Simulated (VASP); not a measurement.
**Na: single point with PBE**

The system is Na.

```
Na
1.0
     3.13140   -1.81865    0.00000
     3.13140    1.81865    0.00000
    -2.13006    0.00000    9.17368
Na
3
Direct
  0.00000 0.00000 0.00000
  0.22242 0.22242 0.66668
  0.77758 0.77758 0.33332
```

```json
{
 "Program": "VASP 6.6.1",
 "Task": "single point",
 "Functional": "PBE",
 "Potentials or basis": "VASP PAW PBE potentials, release 64 (Na_pv)",
 "Cutoff": "520 eV",
 "k mesh": "10 × 10 × 4",
 "Occupations": "gaussian, width 0.05 eV",
 "Spin": "no spin polarisation"
}
```

```json
{
 "Pressure": "0.5 GPa",
 "Band gap on the k mesh": "zero (an odd number of electrons rules out a gap without spin polarisation)"
}
```

Stress tensor (GPa, compression positive):
```
 0.80  0.00 -0.20
 0.00  0.70  0.00
-0.20  0.00  0.07
```

Levels at points of the mesh, in eV from the Fermi level:
```csv
k point,band 7,band 8,band 9,band 10,band 11,band 12,band 13,band 14,band 15,band 16
"(0.00, 0.00, 0.00)",-24.82,-24.82,-24.82,-3.38,-1.56,-1.56,3.65,3.65,10.80,10.87
"(0.50, 0.00, 0.00)",-24.83,-24.83,-24.83,0.38,0.54,1.37,1.86,2.73,2.86,6.02
"(0.50, 0.50, 0.00)",-24.83,-24.83,-24.83,0.57,0.68,1.01,1.46,3.45,3.55,5.16
"(0.00, 0.00, 0.50)",-24.82,-24.82,-24.82,-2.92,-2.92,0.45,0.86,7.34,7.34,10.62
"(0.50, 0.00, 0.50)",-24.83,-24.83,-24.83,0.53,0.64,1.00,1.45,3.37,3.48,5.18
"(0.50, 0.50, 0.50)",-24.83,-24.83,-24.83,0.41,0.56,1.43,1.92,2.73,2.86,6.09
```

Wall time 2.4 min on 1 thread of Intel(R) Xeon(R) Platinum 8259CL CPU @ 2.50GHz (Skylake/Cascade Lake), on a shared host, peak memory 0.31 GiB.
